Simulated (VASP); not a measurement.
# PbSe (I4/mmm) in VASP: a series of runs

Aim: see how the results for PbSe move with the level of theory and the settings. Levels: PBE, r2SCAN. Tasks: single point.

Program: VASP 6.6.1. These are calculated values, not measurements. Logs are shortened: lines on timing, memory, paths and dates and some standing lists are left out, and cuts for length are marked.

## (1) The cell of the first run

Symmetry: I4/mmm, No. 139, tetragonal system. The conventional cell has a = 4.341 Å, b = 4.341 Å, c = 6.069 Å, α = 90.00°, β = 90.00°, γ = 90.00°. Pb (site symmetry 4/mmm) has 6 Se at 3.03 to 3.07 Å within 4.0 Å. Within 4.0 Å of Se (site symmetry 4/mmm) lie 6 Pb at 3.03 to 3.07 Å.

## (2) Single point, PBE (uniaxial y strain -1.1%)

Input file INCAR:

```
SYSTEM = PbSe
PREC = Accurate ; ENCUT = 500
EDIFF = 1E-6 ; ISMEAR = -1
SIGMA = 0.02 ; LREAL = .FALSE.
LASPH = .TRUE. ; NELM = 120
ALGO = Normal ; ISIF = 2
LWAVE = .FALSE. ; LCHARG = .FALSE.
GGA = PE ; NBANDS = 17
GGA_COMPAT = .FALSE.
```

Input file KPOINTS:

```
regular mesh
0
G
  8 8 8
  0 0 0
```

Input file POSCAR:

```
PbSe
1.0
    0.0000000000      3.0346949060      3.0696893648
    3.0696893648      0.0000000000      3.0696893648
    3.0696893648      3.0346949060      0.0000000000
Pb Se
1 1
Direct
    0.0000000000      0.0000000000      0.0000000000
    0.5000000000      0.5000000000      0.5000000000
```

Potentials or basis: VASP PAW PBE potentials, release 64 (Pb_d, Se).

On the command line:

```bash
$ cat potpaw_PBE.64/Pb_d/POTCAR potpaw_PBE.64/Se/POTCAR > POTCAR
$ mpirun -np 1 vasp_std > vasp.out
```

OUTCAR:

```text
SYSTEM = PbSe
   PREC = Accurate
   ENCUT = 500
   EDIFF = 1E-6
   ISMEAR = -1
   LREAL = .FALSE.
   LASPH = .TRUE.
   NELM = 120
   ISIF = 2
   GGA = PE

 ion  position               nearest neighbor table
   1  0.000  0.000  0.000-   2 3.03   2 3.03   2 3.07   2 3.07   2 3.07   2 3.07
   2  0.500  0.500  0.500-   1 3.03   1 3.03   1 3.07   1 3.07   1 3.07   1 3.07

  LATTYP: Found a body centered tetragonal cell.
 ALAT       =     4.3411963320
 C/A-ratio  =     1.3980915277

  Lattice vectors:

 A1 = (   0.0000000000,  -3.0346949060,   3.0696893648)
 A2 = (   0.0000000000,  -3.0346949060,  -3.0696893648)
 A3 = (   3.0696893648,   3.0346949060,   0.0000000000)

Analysis of symmetry for initial positions (statically):
=====================================================================
 Subroutine PRICEL returns:
 Original cell was already a primitive cell.

 Routine SETGRP: Setting up the symmetry group for a
 body centered tetragonal supercell.

 Subroutine GETGRP returns: Found 16 space group operations
 (whereof 16 operations were pure point group operations)
 out of a pool of 16 trial point group operations.

The static configuration has the point symmetry D_4h.

Analysis of symmetry for dynamics (positions and initial velocities):
=====================================================================
 Subroutine PRICEL returns:
 Original cell was already a primitive cell.

 Routine SETGRP: Setting up the symmetry group for a
 body centered tetragonal supercell.

 Subroutine GETGRP returns: Found 16 space group operations
 (whereof 16 operations were pure point group operations)
 out of a pool of 16 trial point group operations.

The dynamic configuration has the point symmetry D_4h.

 Subroutine INISYM returns: Found 16 space group operations
 (whereof 16 operations are pure point group operations),
 and found     1 'primitive' translations

----------------------------------------------------------------------------------------

                                     Primitive cell

  volume of cell :      57.1918

  direct lattice vectors                    reciprocal lattice vectors
     0.000000000  3.034694906  3.069689365    -0.162882931  0.164761208  0.162882931
     3.069689365  0.000000000  3.069689365     0.162882931 -0.164761208  0.162882931
     3.069689365  3.034694906  0.000000000     0.162882931  0.164761208 -0.162882931

  length of vectors
     4.316522439  4.341196332  4.316522439     0.283210088  0.283210088  0.283210088

  position of ions in fractional coordinates (direct lattice)
     0.000000000  0.000000000  0.000000000
     0.500000000  0.500000000  0.500000000

  ion indices of the primitive-cell ions
   primitive index   ion index
                 1           1
                 2           2

----------------------------------------------------------------------------------------

 KPOINTS: regular mesh

Automatic generation of k-mesh.
 Grid dimensions read from file:
 generate k-points for:    8    8    8

 Generating k-lattice:

  Cartesian coordinates                     Fractional coordinates (reciprocal lattice)
    -0.020360366  0.020595151  0.020360366     0.125000000  0.000000000  0.000000000
     0.020360366 -0.020595151  0.020360366     0.000000000  0.125000000  0.000000000
     0.020360366  0.020595151 -0.020360366     0.000000000  0.000000000  0.125000000

  Length of vectors
     0.035401261  0.035401261  0.035401261

  Shift w.r.t. Gamma in fractional coordinates (k-lattice)
     0.000000000  0.000000000  0.000000000

 Subroutine IBZKPT returns following result:
 ===========================================

 Found     59 irreducible k-points:

 Following reciprocal coordinates:
            Coordinates               Weight
  0.000000  0.000000  0.000000      1.000000
  0.125000  0.000000 -0.000000      8.000000
  0.250000  0.000000 -0.000000      8.000000
  0.375000  0.000000  0.000000      8.000000
  0.500000  0.000000 -0.000000      4.000000
  0.125000  0.125000  0.000000      4.000000
[... 16 lines left out ...]
  0.250000  0.000000  0.125000      8.000000
  0.375000  0.000000  0.125000      8.000000
 [... further k-points ...]
   k-points           NKPTS =     59   k-points in BZ     NKDIM =     59   number of bands    NBANDS=     17
   number of dos      NEDOS =    301   number of ions     NIONS =      2
   total plane-waves  NPLWV =  32768
   dimension x,y,z NGX =    32 NGY =   32 NGZ =   32
   dimension x,y,z NGXF=    64 NGYF=   64 NGZF=   64
   ions per type =               1   1
   NGX,Y,Z   is equivalent  to a cutoff of  12.32, 12.25, 12.32 a.u.
   NGXF,Y,Z  is equivalent  to a cutoff of  24.65, 24.51, 24.65 a.u.
 SYSTEM =  PbSe
   PREC   = accura    normal or accurate (medium, high low for compatibility)
   ISTART =      0    job   : 0-new  1-cont  2-samecut
   ICHARG =      2    charge: 1-file 2-atom 10-const
   ISPIN  =      1    spin polarized calculation?
   LNONCOLLINEAR =      F non collinear calculations
   LSORBIT =      F    spin-orbit coupling
   LASPH  =      T    aspherical Exc in radial PAW
   ENCUT  =  500.0 eV  36.75 Ry    6.06 a.u.   7.87  7.92  7.87*2*pi/ulx,y,z
   NELM   =    120;   NELMIN=  2; NELMDL= -5     # of ELM steps
   EDIFF  = 0.1E-05   stopping-criterion for ELM
   LREAL  =      F    real-space projection
   EDIFFG = 0.1E-04   stopping-criterion for IOM
   NSW    =      0    number of steps for IOM
   IBRION =     -1    ionic relax: 0-MD 1-quasi-New 2-CG
   NFREE  =      0    steps in history (QN), initial steepest desc. (CG)
   ISIF   =      2    stress and relaxation
   ISYM   =      2    0-nonsym 1-usesym 2-fastsym
   POTIM  = 0.5000    time-step for ionic-motion
   TEBEG  =    0.0;   TEEND  =   0.0 temperature during run
   PSTRESS=    0.0 pullay stress
   NELECT =      20.0000    total number of electrons
   NUPDOWN=      -1.0000    fix difference up-down
   EMIN   =  10.00;   EMAX   =-10.00  energy-range for DOS
   EFERMI =   0.00;   METHOD = LEGACY
   ISMEAR =    -1;   SIGMA  =   0.02  broadening in eV -4-tet -1-fermi 0-gaus
   EFERMI_NEDOS =   21; number of points for ismear=-14 and -15
   IALGO  =     38    algorithm
   IMIX   =      4    mixing-type and parameters
     AMIX     =   0.40;   BMIX     =  1.00
     AMIX_MAG =   1.60;   BMIX_MAG =  1.00
  volume/ion in A,a.u.               =      28.60       192.97
  Fermi-wavevector in a.u.,A,eV,Ry     =   1.153383  2.179578 18.099725  1.330292
  Thomas-Fermi vector in A             =   2.290027
   LORBIT       =      0    0 simple, 1 ext, 2 COOP (PROOUT), +10 PAW based schemes
   GGA     = PE    functional components
   LHFCALC =     F    Hartree Fock is set to
   AEXX    =    0.0000 exact exchange contribution
   IVDW    =     0    specifies the selected vdW correction
   LEPSILON=     F    determine dielectric tensor
   LRPA    =     F    only Hartree local field effects (RPA)
 non-spin polarized calculation
  energy-cutoff  :      500.00
  volume of cell :       57.19
 maximum number of plane-waves:      1465
   NGX = 15   NGY = 15   NGZ = 15

 number of electron      20.0000000 magnetization

 Free energy of the ion-electron system (eV)
  ---------------------------------------------------
  ext. energy  EPLUGINS =         0.00000000
  ---------------------------------------------------
  free energy    TOTEN  =        -8.17391911 eV

  energy without entropy =       -8.17391443  energy(sigma->0) =       -8.17391677

 E-fermi :   5.2471     XC(G=0):  -9.5421

 val. band max:        5.1077182514   @ k =   0.5000   0.0000  -0.0000
 cond. band min:       5.3864529175   @ k =   0.5000   0.0000  -0.0000
 fundamental gap:      0.2787346661
 Fermi energy:         5.2470855194

 k-point     1 :       0.0000    0.0000    0.0000
  band No.  band energies     occupation
      1     -11.7415      2.00000
      2     -11.7388      2.00000
      3     -11.7383      2.00000
      4     -11.7383      2.00000
      5     -11.7325      2.00000
      6      -8.5154      2.00000
[... 9 lines left out ...]
     16      11.6580      0.00000
     17      13.2677      0.00000

 k-point     2 :       0.1250    0.0000   -0.0000
  band No.  band energies     occupation
      1     -11.7422      2.00000
      2     -11.7404      2.00000
      3     -11.7378      2.00000
      4     -11.7334      2.00000
      5     -11.7325      2.00000
      6      -8.3965      2.00000
[... 9 lines left out ...]
     16      11.9731      0.00000
     17      14.3809      0.00000

 k-point     3 :       0.2500    0.0000   -0.0000
  band No.  band energies     occupation
      1     -11.7507      2.00000
      2     -11.7469      2.00000
      3     -11.7377      2.00000
      4     -11.7226      2.00000
      5     -11.7212      2.00000
      6      -8.0699      2.00000
[... 9 lines left out ...]
     16      12.8243      0.00000
     17      16.2957      0.00000

 k-point     4 :       0.3750    0.0000    0.0000
  band No.  band energies     occupation
      1     -11.7591      2.00000
      2     -11.7557      2.00000
      3     -11.7369      2.00000
      4     -11.7114      2.00000
      5     -11.7090      2.00000
      6      -7.6570      2.00000
[... 9 lines left out ...]
     16      14.1326      0.00000
     17      16.5786      0.00000
[... 343 lines left out ...]
      1     -11.7442      2.00000
      2     -11.7422      2.00000
      3     -11.7359      2.00000
      4     -11.7319      2.00000
      5     -11.7319      2.00000
      6      -8.3522      2.00000
[... 9 lines left out ...]
     16      12.6129      0.00000
     17      13.7789      0.00000

 k-point    23 :       0.2500    0.0000    0.1250
  band No.  band energies     occupation
      1     -11.7556      2.00000
      2     -11.7443      2.00000
      3     -11.7398      2.00000
      4     -11.7245      2.00000
      5     -11.7197      2.00000
      6      -8.0868      2.00000
[... 9 lines left out ...]
     16      13.5194      0.00000
     17      15.0839      0.00000

 k-point    24 :       0.3750    0.0000    0.1250
  band No.  band energies     occupation
      1     -11.7680      2.00000
      2     -11.7482      2.00000
      3     -11.7400      2.00000
      4     -11.7171      2.00000
      5     -11.7074      2.00000
      6      -7.6899      2.00000
[... 9 lines left out ...]
     16      14.7374      0.00000
     17      16.4156      0.00000

 [... further k-points ...]

------------------------ aborting loop because EDIFF is reached ----------------------------------------

  FORCE on cell =-STRESS in cart. coord.  units (eV):
  Direction    XX          YY          ZZ          XY          YZ          ZX
  --------------------------------------------------------------------------------------
  -------------------------------------------------------------------------------------
  Total        0.7381724      1.2828970      0.7381724      0.0000000      0.0000000      0.0000000
  in kB       20.6792367     35.9392066     20.6792367      0.0000000      0.0000000      0.0000000
  external PRESSURE =      25.7658934 kB  Pullay stress =       0.0000000 kB

 VOLUME and BASIS-vectors are now :
 -----------------------------------------------------------------------------
  energy-cutoff  :      500.00
  volume of cell :       57.19
      direct lattice vectors                 reciprocal lattice vectors
     0.000000000  3.034694906  3.069689365    -0.162882931  0.164761208  0.162882931
     3.069689365  0.000000000  3.069689365     0.162882931 -0.164761208  0.162882931
     3.069689365  3.034694906  0.000000000     0.162882931  0.164761208 -0.162882931

 POSITION                                       TOTAL-FORCE (eV/Angst)
 -----------------------------------------------------------------------------------
      0.00000      0.00000      0.00000         0.000000     -0.000000      0.000000
      3.06969      3.03469      3.06969         0.000000      0.000000      0.000000
 -----------------------------------------------------------------------------------
    total drift:                                0.000000     -0.000000     -0.000000

  FREE ENERGIE OF THE ION-ELECTRON SYSTEM (eV)
  ---------------------------------------------------
  free  energy   TOTEN  =        -8.1739191128 eV

  energy  without entropy=       -8.1739144296  energy(sigma->0) =       -8.17391677
```

Wall time 33 s (1 thread of AMD EPYC 7R43 (Zen 3), shared host); peak memory 0.17 GiB.

What came out:

```
Free energy            : -8.1739 eV
Pressure               : 2.6 GPa
Band gap on the k mesh : 0.28 eV
```

Caveat: the cell differs from its parent crystal (uniaxial y strain -1.1%); spin-orbit coupling is left out, which moves the levels of the heavy elements. A k mesh can miss the band edges.

[end of part 1 of 2]
